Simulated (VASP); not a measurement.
# Tm: electric field gradients with PBE

The system is Tm.

```xyz
1
Lattice="-2.0769 2.0769 1.9841 2.0769 -2.0769 1.9841 2.0769 2.0769 -1.9841" Properties=species:S:1:pos:R:3 pbc="T T T"
Tm    0.0000    0.0000    0.0000
```

This cell differs from its parent crystal: z stretched by -3 % at fixed volume.

| Property | Result |
| --- | --- |
| Program | VASP 6.6.1 |
| Task | electric field gradients |
| Functional | PBE |
| Potentials or basis | VASP PAW PBE potentials, release 64 (Tm) |
| Cutoff | 520 eV |
| k mesh | 14 × 14 × 14 |
| Occupations | fermi-dirac, width 0.05 eV |
| Spin | collinear spin, ferromagnetic start |
| Starting moments | [2.0] μB |
| Dipole correction | no |
| Further INCAR settings | ALGO = Normal; EDIFF = 1e-08; NBANDS = 22 |

```yaml
Pressure: -0.1 GPa
Net_moment: 1.12 μB per cell
Site_moments: Tm +1.21 μB
Largest_electric_field_gradient_by_atom: Tm -10.2 V/Å²
Valence_electrons_inside_the_program's_atomic_spheres: Tm 21.01
```

Stress tensor (GPa, compression positive):
```
-0.27  0.00  0.00
 0.00 -0.27  0.00
 0.00  0.00  0.16
```

Levels at points of the mesh, in eV from the Fermi level:
Spin up:
| k point | band 10 | band 11 | band 12 | band 13 | band 14 | band 15 |
| --- | --- | --- | --- | --- | --- | --- |
| (0.00, 0.00, 0.00) | -1.06 | -1.05 | -0.97 | 2.52 | 2.88 | 2.88 |
| (0.50, 0.00, 0.00) | -1.11 | -1.05 | -1.04 | 0.92 | 0.98 | 4.60 |
| (0.50, 0.50, 0.00) | -1.11 | -1.10 | -0.98 | 0.70 | 1.38 | 4.25 |
| (0.50, 0.50, 0.50) | -1.13 | -1.06 | -0.78 | -0.62 | 5.34 | 5.34 |
Spin down:
| k point | band 8 | band 9 | band 10 | band 11 | band 12 | band 13 | band 14 | band 15 |
| --- | --- | --- | --- | --- | --- | --- | --- | --- |
| (0.00, 0.00, 0.00) | -0.43 | -0.19 | -0.16 | -0.16 | -0.02 | 2.53 | 2.95 | 2.95 |
| (0.50, 0.00, 0.00) | -0.43 | -0.29 | -0.08 | -0.02 | 0.02 | 0.89 | 0.97 | 4.67 |
| (0.50, 0.50, 0.00) | -0.50 | -0.21 | -0.12 | -0.08 | 0.10 | 0.70 | 1.40 | 4.24 |
| (0.50, 0.50, 0.50) | -0.52 | -0.52 | -0.30 | 0.02 | 0.02 | 0.15 | 5.27 | 5.27 |

Electric field gradients, principal values (V/Å²):
```
atom  least  middle  greatest (by size)
1 Tm  5.102   5.106             -10.208
```

Wall time 21 min on 1 thread of Intel(R) Xeon(R) 6975P-C (Granite Rapids) (shared host), peak memory 0.45 GiB.

Caveat: the magnetic or orbital state may not be the lowest; without QUAD_EFG the Cq values of the log hold for a quadrupole moment of 1 mb, not for the nuclei; spin-orbit coupling is left out, which moves the levels of the heavy elements; semilocal functionals describe open f shells poorly, which spoils levels, moments and volumes. The state reached can hang on the start; a lower one may exist.
